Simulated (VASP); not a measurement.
# BAs in VASP: single point with LDA

Aim: the single point of BAs with LDA.

All numbers are computed with VASP 6.6.1; they aren't measurements. Logs are shortened: lines on timing, memory, paths and dates and some standing lists are left out, and cuts for length are marked.

**1. The cell of the first run**

The cell holds a slab with vacuum, 2 atoms: a = 3.278 Å, b = 3.278 Å, c = 22.580 Å, α = 90.00°, β = 90.00°, γ = 120.00°.

**2. Single point, LDA**

INCAR reads:

```
ALGO = Normal
DIPOL = 0.5 0.5 0.332
EDIFF = 1E-6
ENCUT = 420
GGA = CA
GGA_COMPAT = F
IDIPOL = 3
ISIF = 2
ISMEAR = 0
LASPH = T
LCHARG = F
LDIPOL = T
LREAL = F
LWAVE = F
NBANDS = 11
NELM = 120
NELMDL = -8
PREC = Accurate
SIGMA = 0.04
```

KPOINTS reads:

```
k-points
0
Gamma
  12 12 1
```

POSCAR reads:

```
BAs
1.0
    3.2779944817      0.0000000000      0.0000000000
   -1.6389972409      2.8388264946      0.0000000000
    0.0000000000      0.0000000000     22.5800000000
B As
1 1
Direct
    0.3333333333      0.6666666667      0.3316948783
    0.6666666667      0.3333333333      0.3322767953
```

Potentials or basis: VASP PAW LDA potentials, release 64 (B, As).

Command:

```sh
$ cat potpaw_LDA.64/B/POTCAR potpaw_LDA.64/As/POTCAR > POTCAR
$ mpirun -np 1 vasp_std > vasp.out
```

OUTCAR:

```text
EDIFF = 1E-6
   ENCUT = 420
   GGA = CA
   ISIF = 2
   ISMEAR = 0
   LASPH = T
   LREAL = F
   NELM = 120
   NELMDL = -8
   PREC = Accurate

 ion  position               nearest neighbor table
   1  0.333  0.667  0.332-   2 1.89   2 1.89   2 1.89
   2  0.667  0.333  0.332-   1 1.89   1 1.89   1 1.89

  LATTYP: Found a hexagonal cell.
 ALAT       =     3.2779944817
 C/A-ratio  =     6.8883581489

  Lattice vectors:

 A1 = (   3.2779944817,   0.0000000000,   0.0000000000)
 A2 = (  -1.6389972409,   2.8388264946,   0.0000000000)
 A3 = (   0.0000000000,   0.0000000000,  22.5800000000)

Analysis of symmetry for initial positions (statically):
=====================================================================
 Subroutine PRICEL returns:
 Original cell was already a primitive cell.

 Routine SETGRP: Setting up the symmetry group for a
 hexagonal supercell.

 Subroutine GETGRP returns: Found  6 space group operations
 (whereof  6 operations were pure point group operations)
 out of a pool of 24 trial point group operations.

The static configuration has the point symmetry C_3v.

Analysis of symmetry for dynamics (positions and initial velocities):
=====================================================================
 Subroutine PRICEL returns:
 Original cell was already a primitive cell.

 Routine SETGRP: Setting up the symmetry group for a
 hexagonal supercell.

 Subroutine GETGRP returns: Found  6 space group operations
 (whereof  6 operations were pure point group operations)
 out of a pool of 24 trial point group operations.

The dynamic configuration has the point symmetry C_3v.

 Subroutine INISYM returns: Found  6 space group operations
 (whereof  6 operations are pure point group operations),
 and found     1 'primitive' translations

----------------------------------------------------------------------------------------

                                     Primitive cell

  volume of cell :     210.1217

  direct lattice vectors                    reciprocal lattice vectors
     3.277994482  0.000000000  0.000000000     0.305064577  0.176129116  0.000000000
    -1.638997241  2.838826495  0.000000000     0.000000000  0.352258231  0.000000000
     0.000000000  0.000000000 22.580000000     0.000000000  0.000000000  0.044286980

  length of vectors
     3.277994482  3.277994482 22.580000000     0.352258231  0.352258231  0.044286980

  position of ions in fractional coordinates (direct lattice)
     0.333333333  0.666666667  0.331694878
     0.666666667  0.333333333  0.332276795

[... 85 lines left out ...]
   ISMEAR =     0;   SIGMA  =   0.04  broadening in eV -4-tet -1-fermi 0-gaus
   EFERMI_NEDOS =   21; number of points for ismear=-14 and -15
   IALGO  =     38    algorithm
   IMIX   =      4    mixing-type and parameters
     AMIX     =   0.40;   BMIX     =  1.00
     AMIX_MAG =   1.60;   BMIX_MAG =  1.00
  volume/ion in A,a.u.               =     105.06       708.99
  Fermi-wavevector in a.u.,A,eV,Ry     =   0.550742  1.040751  4.126868  0.303316
  Thomas-Fermi vector in A             =   1.582442
   LORBIT       =      0    0 simple, 1 ext, 2 COOP (PROOUT), +10 PAW based schemes
   GGA     = CA    functional components
   LHFCALC =     F    Hartree Fock is set to
   AEXX    =    0.0000 exact exchange contribution
   IVDW    =     0    specifies the selected vdW correction
   LEPSILON=     F    determine dielectric tensor
   LRPA    =     F    only Hartree local field effects (RPA)
 non-spin polarized calculation
 Gauss-broadening in eV      SIGMA  =   0.04
  energy-cutoff  :      420.00
  volume of cell :      210.12
 maximum number of plane-waves:      4179
 NGX is ok and might be reduce to    24
   NGX = 11   NGY = 11   NGZ = 75

 number of electron       8.0000001 magnetization

 dipolmoment           0.000000      0.000000     -0.000726 electrons x Angstroem

 Free energy of the ion-electron system (eV)
  ---------------------------------------------------
  ext. energy  EPLUGINS =         0.00000000
  ---------------------------------------------------
  free energy    TOTEN  =       -11.85075425 eV

  energy without entropy =      -11.85075425  energy(sigma->0) =      -11.85075425

 E-fermi :  -3.3533     XC(G=0):  -1.9914

 val. band max:       -3.6023600020   @ k =   0.3333   0.3333   0.0000
 cond. band min:      -2.9360500817   @ k =   0.3333   0.3333   0.0000
 fundamental gap:      0.6663099203
 Fermi energy:        -3.3532763732

 k-point     1 :       0.0000    0.0000    0.0000
  band No.  band energies     occupation
      1     -17.9094      2.00000
      2      -7.9608      2.00000
      3      -5.0531      2.00000
      4      -5.0531      2.00000
      5      -0.0953      0.00000
      6       1.1252      0.00000
      7       1.3931      0.00000
      8       1.4816      0.00000
      9       1.5211      0.00000
     10       1.5211      0.00000
     11       2.1529      0.00000
[... 239 lines left out ...]
 k-point    19 :       0.3333    0.3333    0.0000
  band No.  band energies     occupation
      1     -14.7275      2.00000
      2     -11.5945      2.00000
      3     -10.0577      2.00000
      4      -3.6024      2.00000
      5      -2.9361      0.00000
      6       2.6310      0.00000
      7       3.4666      0.00000
      8       4.9943      0.00000
      9       5.8687      0.00000
     10       6.3686      0.00000
     11       7.1487      0.00000

------------------------ aborting loop because EDIFF is reached ----------------------------------------

 vacuum level on the upper side and lower side of the slab       (xc-potential included)        -0.015        -0.001

  FORCE on cell =-STRESS in cart. coord.  units (eV):
  Direction    XX          YY          ZZ          XY          YZ          ZX
  --------------------------------------------------------------------------------------
  -------------------------------------------------------------------------------------
  Total        2.2610334      2.2610334     -0.0063462     -0.0000000      0.0000000      0.0000000
  in kB       17.2403687     17.2403687     -0.0483901     -0.0000000      0.0000000      0.0000000
  external PRESSURE =      11.4774491 kB  Pullay stress =       0.0000000 kB

 VOLUME and BASIS-vectors are now :
 -----------------------------------------------------------------------------
  energy-cutoff  :      420.00
  volume of cell :      210.12
      direct lattice vectors                 reciprocal lattice vectors
     3.277994482  0.000000000  0.000000000     0.305064577  0.176129116  0.000000000
    -1.638997241  2.838826495  0.000000000     0.000000000  0.352258231  0.000000000
     0.000000000  0.000000000 22.580000000     0.000000000  0.000000000  0.044286980

 POSITION                                       TOTAL-FORCE (eV/Angst)
 -----------------------------------------------------------------------------------
     -0.00000      1.89255      7.48967        -0.000000      0.000000      0.016954
      1.63900      0.94628      7.50281         0.000000     -0.000000     -0.016954
 -----------------------------------------------------------------------------------
    total drift:                                0.000000     -0.000000     -0.000000

  FREE ENERGIE OF THE ION-ELECTRON SYSTEM (eV)
  ---------------------------------------------------
  free  energy   TOTEN  =       -11.8507542490 eV

  energy  without entropy=      -11.8507542490  energy(sigma->0) =      -11.85075425

 vacuum level on the upper side and lower side of the slab         1.378         1.392
```

OSZICAR:

```text
N       E                     dE             d eps       ncg     rms          rms(c)
DAV:   1     0.436216475194E+02    0.43622E+02   -0.22713E+03   418   0.396E+02
DAV:   2    -0.894281234746E+01   -0.52564E+02   -0.48249E+02   593   0.893E+01
DAV:   3    -0.128739587015E+02   -0.39311E+01   -0.39242E+01   587   0.324E+01
[... 15 lines left out ...]
DAV:  19    -0.118507069807E+02   -0.47218E-04   -0.42191E-06   526   0.861E-03    0.750E-03
DAV:  20    -0.118507374010E+02   -0.30420E-04   -0.18438E-06   472   0.481E-03    0.122E-03
DAV:  21    -0.118507509085E+02   -0.13508E-04   -0.60075E-07   505   0.212E-03    0.191E-03
DAV:  22    -0.118507534792E+02   -0.25707E-05   -0.61236E-08   532   0.792E-04    0.475E-04
DAV:  23    -0.118507542490E+02   -0.76985E-06   -0.14892E-08   504   0.410E-04
   1 F= -.11850754E+02 E0= -.11850754E+02  d E =-.452547E-20
```

It took 49 s on 1 thread of Intel Xeon 8481C, shared host; peak memory 0.22 GiB.

What came out:

```yaml
Free_energy: -11.8508 eV
Largest_force: 0.017 eV/Å
Band_gap_on_the_k_mesh: 0.67 eV
```

Forces on the atoms (eV/Å):
```
B    0.000  0.000  0.017
As   0.000  0.000 -0.017
```

Levels at points of the mesh, in eV from the valence-band top:
| k point | band 1 | band 2 | band 3 | band 4 | band 5 | band 6 | band 7 | band 8 |
| --- | --- | --- | --- | --- | --- | --- | --- | --- |
| (0.00, 0.00, 0.00) | -14.31 | -4.36 | -1.45 | -1.45 | 3.51 | 4.73 | 5.00 | 5.08 |
| (0.50, 0.00, 0.00) | -11.67 | -8.50 | -3.73 | -1.18 | 1.37 | 2.86 | 7.58 | 8.20 |

Caveat: semilocal functionals underestimate gaps, and a narrow one can read as zero.
